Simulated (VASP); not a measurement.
# GaP in VASP: further runs

Runs on GaP. Level: PBE. Tasks: single point.

Everything below comes from runs of VASP 6.6.1. Logs are shortened: lines on timing, memory, paths and dates and some standing lists are left out, and cuts for length are marked.

### 1 The cell of the first run

The typed cell holds 2 atoms: a = 3.868 Å, b = 3.868 Å, c = 3.893 Å, α = 90.00°, β = 60.20°, γ = 120.00°.

### 2 Single point, PBE

Contents of INCAR:

```
SYSTEM = GaP
PREC     = Accurate       ! precision mode
ENCUT    = 520            ! plane-wave cutoff, eV
EDIFF    = 1E-6           ! SCF threshold, eV
ISMEAR   = 0              ! smearing method
SIGMA    = 0.02           ! smearing width, eV
LREAL    = .FALSE.        ! projectors in reciprocal space
LASPH    = .TRUE.         ! aspherical terms in the spheres
NELM     = 100            ! most SCF steps
ALGO     = Normal         ! electronic algorithm
ISIF     = 2              ! what is computed and relaxed
LWAVE    = .FALSE.        ! write WAVECAR
LCHARG   = .TRUE.         ! write CHGCAR
GGA      = PE             ! functional
LELF     = .TRUE.         ! ELF
LVHAR    = .TRUE.       
ISYM     = 0            
NBANDS   = 16             ! bands
```

Contents of KPOINTS:

```
Automatic mesh
0
G
  9 9 8
  0 0 0
```

Contents of POSCAR:

```
GaP
1.0
    3.8677060598     -0.0000000087      0.0003413696
   -1.9338530374      3.3495317152      0.0000000000
    1.9341357284      1.1166737834      3.1880595292
P Ga
1 1
Direct
   -0.0008249050      0.4995875475      0.5012344987
    0.5008249050      0.2504124525      0.2487655013
```

Potentials or basis: VASP PAW PBE potentials, release 64 (P, Ga_d).

Started as:

```
$ cat potpaw_PBE.64/P/POTCAR potpaw_PBE.64/Ga_d/POTCAR > POTCAR
$ mpirun -np 1 vasp_std > vasp.out
```

OUTCAR:

```text
SYSTEM = GaP
   PREC = Accurate
   ENCUT = 520
   EDIFF = 1E-6
   ISMEAR = 0
   LREAL = .FALSE.
   LASPH = .TRUE.
   NELM = 100
   ISIF = 2
   GGA = PE
   ISYM = 0

 ion  position               nearest neighbor table
   1  0.999  0.500  0.501-   2 2.37   2 2.37   2 2.37   2 2.38
   2  0.501  0.250  0.249-   1 2.37   1 2.37   1 2.37   1 2.38

IMPORTANT INFORMATION: All symmetrisations will be switched off!
NOSYMM: (Re-)initialisation of all symmetry stuff for point group C_1.

----------------------------------------------------------------------------------------

                                     Primitive cell

  volume of cell :      41.2984

  direct lattice vectors                    reciprocal lattice vectors
     3.867706060 -0.000000009  0.000341370     0.258569650  0.149285257 -0.209159122
    -1.933853037  3.349531715  0.000000000     0.000009231  0.298554525 -0.104579561
     1.934135728  1.116673783  3.188059529    -0.000027687 -0.000015985  0.313692825

  length of vectors
     3.867706075  3.867706075  3.892501113     0.364543399  0.316341096  0.313692827

  position of ions in fractional coordinates (direct lattice)
     0.999175095  0.499587547  0.501234499
     0.500824905  0.250412453  0.248765501

  ion indices of the primitive-cell ions
   primitive index   ion index
                 1           1
                 2           2

----------------------------------------------------------------------------------------

 KPOINTS: Automatic mesh

Automatic generation of k-mesh.
 Grid dimensions read from file:
 generate k-points for:    9    9    8

 Generating k-lattice:

  Cartesian coordinates                     Fractional coordinates (reciprocal lattice)
     0.028729961  0.016587251 -0.023239902     0.111111111 -0.000000000  0.000000000
     0.000001026  0.033172725 -0.011619951    -0.000000000  0.111111111  0.000000000
    -0.000003461 -0.000001998  0.039211603    -0.000000000 -0.000000000  0.125000000

  Length of vectors
     0.040504822  0.035149011  0.039211603

  Shift w.r.t. Gamma in fractional coordinates (k-lattice)
     0.000000000  0.000000000  0.000000000

 Subroutine IBZKPT returns following result:
 ===========================================

 Found    325 irreducible k-points:

 Following reciprocal coordinates:
            Coordinates               Weight
  0.000000  0.000000  0.000000      1.000000
  0.111111 -0.000000  0.000000      2.000000
  0.222222 -0.000000  0.000000      2.000000
  0.333333  0.000000 -0.000000      2.000000
[... 40 lines left out ...]
   LREAL  =      F    real-space projection
   EDIFFG = 0.1E-04   stopping-criterion for IOM
   NSW    =      0    number of steps for IOM
   IBRION =     -1    ionic relax: 0-MD 1-quasi-New 2-CG
   NFREE  =      0    steps in history (QN), initial steepest desc. (CG)
   ISIF   =      2    stress and relaxation
   ISYM   =      0    0-nonsym 1-usesym 2-fastsym
   POTIM  = 0.5000    time-step for ionic-motion
   TEBEG  =    0.0;   TEEND  =   0.0 temperature during run
   PSTRESS=    0.0 pullay stress
   NELECT =      18.0000    total number of electrons
   NUPDOWN=      -1.0000    fix difference up-down
   EMIN   =  10.00;   EMAX   =-10.00  energy-range for DOS
   EFERMI =   0.00;   METHOD = LEGACY
   ISMEAR =     0;   SIGMA  =   0.02  broadening in eV -4-tet -1-fermi 0-gaus
   EFERMI_NEDOS =   21; number of points for ismear=-14 and -15
   IALGO  =     38    algorithm
   IMIX   =      4    mixing-type and parameters
     AMIX     =   0.40;   BMIX     =  1.00
     AMIX_MAG =   1.60;   BMIX_MAG =  1.00
  volume/ion in A,a.u.               =      20.65       139.35
  Fermi-wavevector in a.u.,A,eV,Ry     =   1.241237  2.345598 20.962075  1.540669
  Thomas-Fermi vector in A             =   2.375643
   LORBIT       =      0    0 simple, 1 ext, 2 COOP (PROOUT), +10 PAW based schemes
   GGA     = PE    functional components
   LHFCALC =     F    Hartree Fock is set to
   AEXX    =    0.0000 exact exchange contribution
   IVDW    =     0    specifies the selected vdW correction
   LEPSILON=     F    determine dielectric tensor
   LRPA    =     F    only Hartree local field effects (RPA)
 non-spin polarized calculation
 Gauss-broadening in eV      SIGMA  =   0.02
  energy-cutoff  :      520.00
  volume of cell :       41.30
 maximum number of plane-waves:      1125
 NGX is ok and might be reduce to    30
   NGX = 15   NGY = 15   NGZ = 15

 number of electron      17.9999997 magnetization

 Free energy of the ion-electron system (eV)
  ---------------------------------------------------
  ext. energy  EPLUGINS =         0.00000000
  ---------------------------------------------------
  free energy    TOTEN  =        -9.12485756 eV

  energy without entropy =       -9.12485756  energy(sigma->0) =       -9.12485756

 E-fermi :   4.6025     XC(G=0):  -9.7427

 val. band max:        4.4729748014   @ k =   0.0000   0.0000   0.0000
 cond. band min:       6.0554609916   @ k =  -0.4444   0.4444   0.0000
 fundamental gap:      1.5824861902
 Fermi energy:         4.6025473897

 k-point     1 :       0.0000    0.0000    0.0000
  band No.  band energies     occupation
      1     -10.0684      2.00000
      2     -10.0683      2.00000
      3     -10.0678      2.00000
      4      -9.9745      2.00000
      5      -9.9744      2.00000
      6      -7.8934      2.00000
[... 433 lines left out ...]
      3     -10.0486      2.00000
      4      -9.9714      2.00000
      5      -9.9705      2.00000
      6      -6.6188      2.00000
[... 8 lines left out ...]
     15      14.0930      0.00000
     16      14.1257      0.00000

 [... further k-points ...]

------------------------ aborting loop because EDIFF is reached ----------------------------------------

  FORCE on cell =-STRESS in cart. coord.  units (eV):
  Direction    XX          YY          ZZ          XY          YZ          ZX
  --------------------------------------------------------------------------------------
  -------------------------------------------------------------------------------------
  Total        0.3000693      0.3012766     -0.0165041     -0.0010698      0.0000269      0.0000479
  in kB       11.6412384     11.6880763     -0.6402784     -0.0415022      0.0010445      0.0018571
  external PRESSURE =       7.5630121 kB  Pullay stress =       0.0000000 kB

 VOLUME and BASIS-vectors are now :
 -----------------------------------------------------------------------------
  energy-cutoff  :      520.00
  volume of cell :       41.30
      direct lattice vectors                 reciprocal lattice vectors
     3.867706060 -0.000000009  0.000341370     0.258569650  0.149285257 -0.209159122
    -1.933853037  3.349531715  0.000000000     0.000009231  0.298554525 -0.104579561
     1.934135728  1.116673783  3.188059529    -0.000027687 -0.000015985  0.313692825

 POSITION                                       TOTAL-FORCE (eV/Angst)
 -----------------------------------------------------------------------------------
      3.86784      2.23310      1.59831         0.000016      0.000005     -0.000441
      1.93393      1.11655      0.79325        -0.000016     -0.000005      0.000441
 -----------------------------------------------------------------------------------
    total drift:                                0.000001      0.000003      0.000022

  FREE ENERGIE OF THE ION-ELECTRON SYSTEM (eV)
  ---------------------------------------------------
  free  energy   TOTEN  =        -9.1248575623 eV

  energy  without entropy=       -9.1248575623  energy(sigma->0) =       -9.12485756
```

OSZICAR:

```text
N       E                     dE             d eps       ncg     rms          rms(c)
DAV:   1     0.904701798040E+02    0.90470E+02   -0.88053E+03 10416   0.165E+03
DAV:   2    -0.212505970093E+01   -0.92595E+02   -0.87988E+02 12104   0.332E+02
DAV:   3    -0.926397181171E+01   -0.71389E+01   -0.71127E+01 12864   0.696E+01
DAV:   4    -0.938582834879E+01   -0.12186E+00   -0.12183E+00 13208   0.997E+00
DAV:   5    -0.938817625261E+01   -0.23479E-02   -0.23478E-02 13280   0.122E+00    0.416E+00
DAV:   6    -0.914954200722E+01    0.23863E+00   -0.37623E-01 16312   0.102E+01    0.274E+00
DAV:   7    -0.912398611273E+01    0.25556E-01   -0.91608E-02 13744   0.200E+00    0.110E+00
DAV:   8    -0.912430973273E+01   -0.32362E-03   -0.13071E-02 12408   0.138E+00    0.183E-01
DAV:   9    -0.912471147661E+01   -0.40174E-03   -0.13112E-03 13152   0.504E-01    0.815E-02
DAV:  10    -0.912478527117E+01   -0.73795E-04   -0.11190E-04 16368   0.111E-01    0.404E-02
DAV:  11    -0.912485790740E+01   -0.72636E-04   -0.98813E-05 12328   0.815E-02    0.500E-03
DAV:  12    -0.912485756231E+01    0.34509E-06   -0.28687E-06 12968   0.217E-02
   1 F= -.91248576E+01 E0= -.91248576E+01  d E =-.194304E-22
```

Wall time 2.1 min (1 thread of AMD EPYC 7R13 (Zen 3), shared host); peak memory 0.3 GiB.

What came out:

* Free energy: -9.1249 eV
* Pressure: 0.8 GPa
* Band gap on the k mesh: 1.58 eV (least direct gap 1.63 eV)

Caveat: an odd mesh through Γ misses points on the zone boundary, where band edges can lie.

### 3 Single point, PBE

This run uses another cell than the first one, of 20.75 Å³/atom.

Contents of INCAR:

```
PREC = Accurate
ENCUT = 520
EDIFF = 1E-7
ISMEAR = 0
SIGMA = 0.02
LREAL = False
LASPH = True
NELM = 60
ALGO = Normal
ISIF = 2
LWAVE = False
LCHARG = True
GGA = PE
LELF = True
LVHAR = True
NBANDS = 16
ISYM = 0
```

Contents of KPOINTS:

```
Automatic mesh
0
Gamma
  9 9 8
```

Contents of POSCAR:

```
GaP
1.0
    3.8677060748      0.0000000000      0.0000000000
   -1.9338530374      3.3495317152      0.0000000000
    1.9338530374      1.1165105717      3.2029938037
P Ga
1 1
Direct
    0.0000000000      0.5000000000      0.5000000000
    0.5000000000      0.2500000000      0.2500000000
```

Potentials or basis: VASP PAW PBE potentials, release 64 (P, Ga_d).

Started as:

```
$ cat potpaw_PBE.64/P/POTCAR potpaw_PBE.64/Ga_d/POTCAR > POTCAR
$ mpirun -np 1 vasp_std > vasp.out
```

Wall time 2.5 min (1 thread of AMD EPYC 7R13 (Zen 3), shared host); peak memory 0.3 GiB.

The run converged. Its results:

```yaml
Free_energy: -9.1238 eV
Pressure: 0.5 GPa
Largest_force: 0.104 eV/Å
Band_gap_on_the_k_mesh: 1.57 eV (least direct gap 1.60 eV)
```

Forces in eV/Å, atoms in the order of the input:
```
P    0.001  0.000  0.104
Ga  -0.001  0.000 -0.104
```

Stress tensor (GPa, compression positive):
```
 1.23  0.00  0.01
 0.00  1.23  0.01
 0.01  0.01 -1.10
```

Levels at points of the mesh, in eV from the valence-band top:
```
           k point  band 5  band 6  band 7  band 8  band 9  band 10  band 11  band 12  band 13  band 14
(0.00, 0.00, 0.00)  -14.43  -12.32   -0.05    0.00    0.00     1.60     3.76     3.95     3.95     8.69
(0.00, 0.00, 0.50)  -14.43  -10.41   -6.49   -1.03   -1.03     1.70     4.76     4.76     8.26    10.65
```

Caveat: an odd mesh through Γ misses points on the zone boundary, where band edges can lie.
